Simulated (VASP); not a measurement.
# Bi (Fm-3m) in VASP: single point with r2SCAN

Aim: the single point of Bi with r2SCAN.

All numbers are computed with VASP 6.6.1; they aren't measurements. Logs are shortened: lines on timing, memory, paths and dates and some standing lists are left out, and cuts for length are marked.

### 1 The cell of the first run

Symmetry: Fm-3m, No. 225, cubic system. The conventional cell has a = 5.016 Å, b = 5.016 Å, c = 5.016 Å, α = 90.00°, β = 90.00°, γ = 90.00°. Bi (site symmetry m-3m) has 12 Bi at 3.55 Å within 4.7 Å.

This isn't the form of Bi at room conditions, which is rhombohedral.

### 2 Single point, r2SCAN

The input, POSCAR:

```
Bi
1.0
    0.0000000000      2.5081646919      2.5081646919
    2.5081646919      0.0000000000      2.5081646919
    2.5081646919      2.5081646919      0.0000000000
Bi
1
Direct
    0.0000000000      0.0000000000      0.0000000000
```

The input, INCAR.step1:

```
PREC = Accurate ; ENCUT = 550
ISMEAR = 0 ; SIGMA = 0.05
LREAL = False ; LASPH = True
NELM = 120 ; NBANDS = 14
GGA = PE ; ALGO = Normal
EDIFF = 1E-5 ; LWAVE = True
LCHARG = False ; GGA_COMPAT = False
```

The input, INCAR.step2:

```
PREC = Accurate ; ENCUT = 550
EDIFF = 1E-6 ; ISMEAR = 0
SIGMA = 0.05 ; LREAL = False
LASPH = True ; NELM = 120
ALGO = Normal ; ISIF = 2
LWAVE = False ; LCHARG = True
METAGGA = R2SCAN ; LMIXTAU = True
LELF = True ; LVHAR = True
NBANDS = 14 ; ISTART = 1
GGA_COMPAT = False
```

The input, KPOINTS:

```
Automatic mesh
0
Gamma
  14 14 14
```

Potentials or basis: VASP PAW PBE potentials, release 64 (Bi_d).

On the command line:

```sh
$ cat potpaw_PBE.64/Bi_d/POTCAR > POTCAR
$ cp INCAR.step1 INCAR
$ mpirun -np 1 vasp_std > vasp.out
$ cp INCAR.step2 INCAR
$ mpirun -np 1 vasp_std > vasp.out
```

OUTCAR:

```text
PREC = Accurate
   ENCUT = 550
   EDIFF = 1E-6
   ISMEAR = 0
   LREAL = False
   LASPH = True
   NELM = 120
   ISIF = 2
   METAGGA = R2SCAN
   ISTART = 1

 ion  position               nearest neighbor table
   1  0.000  0.000  0.000-

  LATTYP: Found a face centered cubic cell.
 ALAT       =     5.0163293838

  Lattice vectors:

 A1 = (   0.0000000000,   2.5081646919,   2.5081646919)
 A2 = (   2.5081646919,   0.0000000000,   2.5081646919)
 A3 = (   2.5081646919,   2.5081646919,   0.0000000000)

Analysis of symmetry for initial positions (statically):
=====================================================================
 Subroutine PRICEL returns:
 Original cell was already a primitive cell.

 Routine SETGRP: Setting up the symmetry group for a
 face centered cubic supercell.

 Subroutine GETGRP returns: Found 48 space group operations
 (whereof 48 operations were pure point group operations)
 out of a pool of 48 trial point group operations.

The static configuration has the point symmetry O_h .

Analysis of symmetry for dynamics (positions and initial velocities):
=====================================================================
 Subroutine PRICEL returns:
 Original cell was already a primitive cell.

 Routine SETGRP: Setting up the symmetry group for a
 face centered cubic supercell.

 Subroutine GETGRP returns: Found 48 space group operations
 (whereof 48 operations were pure point group operations)
 out of a pool of 48 trial point group operations.

The dynamic configuration has the point symmetry O_h .

 Subroutine INISYM returns: Found 48 space group operations
 (whereof 48 operations are pure point group operations),
 and found     1 'primitive' translations

----------------------------------------------------------------------------------------

                                     Primitive cell

  volume of cell :      31.5572

  direct lattice vectors                    reciprocal lattice vectors
     0.000000000  2.508164692  2.508164692    -0.199348951  0.199348951  0.199348951
     2.508164692  0.000000000  2.508164692     0.199348951 -0.199348951  0.199348951
     2.508164692  2.508164692  0.000000000     0.199348951  0.199348951 -0.199348951

  length of vectors
     3.547080524  3.547080524  3.547080524     0.345282511  0.345282511  0.345282511

  position of ions in fractional coordinates (direct lattice)
     0.000000000  0.000000000  0.000000000

  ion indices of the primitive-cell ions
   primitive index   ion index
                 1           1

----------------------------------------------------------------------------------------
[... 82 lines left out ...]
   NUPDOWN=      -1.0000    fix difference up-down
   EMIN   =  10.00;   EMAX   =-10.00  energy-range for DOS
   EFERMI =   0.00;   METHOD = LEGACY
   ISMEAR =     0;   SIGMA  =   0.05  broadening in eV -4-tet -1-fermi 0-gaus
   EFERMI_NEDOS =   21; number of points for ismear=-14 and -15
   IALGO  =     38    algorithm
   IMIX   =      4    mixing-type and parameters
     AMIX     =   0.40;   BMIX     =  1.00
     AMIX_MAG =   1.60;   BMIX_MAG =  1.00
  volume/ion in A,a.u.               =      31.56       212.96
  Fermi-wavevector in a.u.,A,eV,Ry     =   1.277632  2.414375 22.209391  1.632344
  Thomas-Fermi vector in A             =   2.410221
   LORBIT       =      0    0 simple, 1 ext, 2 COOP (PROOUT), +10 PAW based schemes
   METAGGA = R2SCAN    functional components
   LHFCALC =     F    Hartree Fock is set to
   AEXX    =    0.0000 exact exchange contribution
   IVDW    =     0    specifies the selected vdW correction
   LEPSILON=     F    determine dielectric tensor
   LRPA    =     F    only Hartree local field effects (RPA)
 non-spin polarized calculation
 Gauss-broadening in eV      SIGMA  =   0.05
  energy-cutoff  :      550.00
  volume of cell :       31.56
 maximum number of plane-waves:       941
   NGX = 13   NGY = 13   NGZ = 13

 number of electron      15.0000003 magnetization

 Free energy of the ion-electron system (eV)
  ---------------------------------------------------
  ext. energy  EPLUGINS =         0.00000000
  ---------------------------------------------------
  free energy    TOTEN  =       -58.18955073 eV

  energy without entropy =      -58.18911260  energy(sigma->0) =      -58.18933166

 E-fermi :   7.7782     XC(G=0): -11.0222

 val. band max:        7.7476049972   @ k =   0.4286   0.2857   0.1429
 cond. band min:       7.8661209155   @ k =   0.2857   0.2143   0.0714
 fundamental gap:      0.1185159182
 Fermi energy:         7.7781678157

 k-point     1 :       0.0000    0.0000    0.0000
  band No.  band energies     occupation
      1     -16.0557      2.00000
      2     -16.0557      2.00000
      3     -16.0557      2.00000
      4     -15.9833      2.00000
      5     -15.9833      2.00000
      6      -6.3788      2.00000
      7      12.8367      0.00000
      8      12.8367      0.00000
      9      12.8367      0.00000
     10      17.3681      0.00000
     11      17.5247      0.00000
     12      19.0494      0.00000
     13      19.0494      0.00000
     14      19.0494      0.00000
[... 377 lines left out ...]
      1     -16.0724      2.00000
      2     -16.0218      2.00000
      3     -16.0078      2.00000
      4     -15.9819      2.00000
      5     -15.9423      2.00000
      6      -5.0726      2.00000
      7       7.0425      2.00000
      8      10.5149      0.00000
      9      10.6307      0.00000
     10      15.5523      0.00000
     11      17.0112      0.00000
     12      20.0043      0.00000
     13      21.2655      0.00000
     14      21.8433      0.00000

 [... further k-points ...]

------------------------ aborting loop because EDIFF is reached ----------------------------------------

  FORCE on cell =-STRESS in cart. coord.  units (eV):
  Direction    XX          YY          ZZ          XY          YZ          ZX
  --------------------------------------------------------------------------------------
  -------------------------------------------------------------------------------------
  Total       -0.0730141     -0.0730141     -0.0730141     -0.0000000     -0.0000000      0.0000000
  in kB       -3.7069720     -3.7069720     -3.7069720     -0.0000000     -0.0000000      0.0000000
  external PRESSURE =      -3.7069720 kB  Pullay stress =       0.0000000 kB

 VOLUME and BASIS-vectors are now :
 -----------------------------------------------------------------------------
  energy-cutoff  :      550.00
  volume of cell :       31.56
      direct lattice vectors                 reciprocal lattice vectors
     0.000000000  2.508164692  2.508164692    -0.199348951  0.199348951  0.199348951
     2.508164692  0.000000000  2.508164692     0.199348951 -0.199348951  0.199348951
     2.508164692  2.508164692  0.000000000     0.199348951  0.199348951 -0.199348951

 POSITION                                       TOTAL-FORCE (eV/Angst)
 -----------------------------------------------------------------------------------
      0.00000      0.00000      0.00000         0.000000      0.000000      0.000000
 -----------------------------------------------------------------------------------
    total drift:                               -0.000000     -0.000000     -0.000000

  FREE ENERGIE OF THE ION-ELECTRON SYSTEM (eV)
  ---------------------------------------------------
  free  energy   TOTEN  =       -58.1895507259 eV

  energy  without entropy=      -58.1891126019  energy(sigma->0) =      -58.18933166
```

OSZICAR.step1:

```text
N       E                     dE             d eps       ncg     rms          rms(c)
DAV:   1     0.115651315189E+03    0.11565E+03   -0.80245E+03  2944   0.128E+03
DAV:   2     0.301863814105E+01   -0.11263E+03   -0.10927E+03  3092   0.348E+02
DAV:   3    -0.353908469080E+01   -0.65577E+01   -0.65284E+01  3644   0.801E+01
DAV:   4    -0.369500920436E+01   -0.15592E+00   -0.15589E+00  3700   0.131E+01
DAV:   5    -0.370149391399E+01   -0.64847E-02   -0.64845E-02  4122   0.240E+00    0.439E-01
DAV:   6    -0.369805980200E+01    0.34341E-02   -0.75492E-03  3936   0.117E+00    0.268E-01
DAV:   7    -0.369768034726E+01    0.37945E-03   -0.50212E-03  3830   0.943E-01    0.803E-02
DAV:   8    -0.369774014495E+01   -0.59798E-04   -0.52475E-04  3856   0.338E-01    0.107E-02
DAV:   9    -0.369773991771E+01    0.22724E-06   -0.96417E-06  2704   0.476E-02
   1 F= -.36977399E+01 E0= -.36972992E+01  d E =-.881431E-03
```

It used 170 s of CPU time on 1 thread of Intel Xeon 8481C, with other jobs on the host.

What came out:

- Free energy: -58.1896 eV
- Pressure: -0.4 GPa
- Band gap on the k mesh: zero (an odd number of electrons rules out a gap without spin polarisation)

Caveat: the PAW data sets were made with another functional, which shifts forces and pressure a little; spin-orbit coupling is left out, which moves the levels of the heavy elements.

The gap in the log of VASP goes by the Fermi energy; the results here count the filled bands.